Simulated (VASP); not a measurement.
## CdAg: single point with LDA

Crystal: CdAg.

```
Cd Ag
1.0
     1.47290    0.85038    4.65130
    -1.47290    0.85038    4.65130
     0.00000   -1.70075    4.65130
Cd Ag
1 1
Direct
  0.50000 0.50000 0.50000
  0.00000 0.00000 0.00000
```

```json
{
  "Program": "VASP 6.6.1",
  "Task": "single point",
  "Functional": "LDA",
  "Potentials or basis": "VASP PAW LDA potentials, release 64 (Cd, Ag)",
  "Cutoff": "500 eV",
  "k mesh": "7 × 7 × 7",
  "Occupations": "gaussian, width 0.05 eV",
  "Spin": "no spin polarisation"
}
```

* Pressure: 0.8 GPa
* Band gap on the k mesh: zero (an odd number of electrons rules out a gap without spin polarisation)

Stress tensor (GPa, compression positive):
```
0.69 0.00 0.00
0.00 0.69 0.00
0.00 0.00 0.92
```

Levels at points of the mesh, in eV from the Fermi level:
```
           k point  band 8  band 9  band 10  band 11  band 12  band 13  band 14  band 15  band 16  band 17
(0.00, 0.00, 0.00)   -4.66   -4.66    -3.83    -3.83    -1.43     2.03    14.34    15.42    15.42    15.46
```

It took 32 s on 1 thread of AMD EPYC 7R13 Processor (Zen 3), with other jobs on the host, peak memory 0.15 GiB.
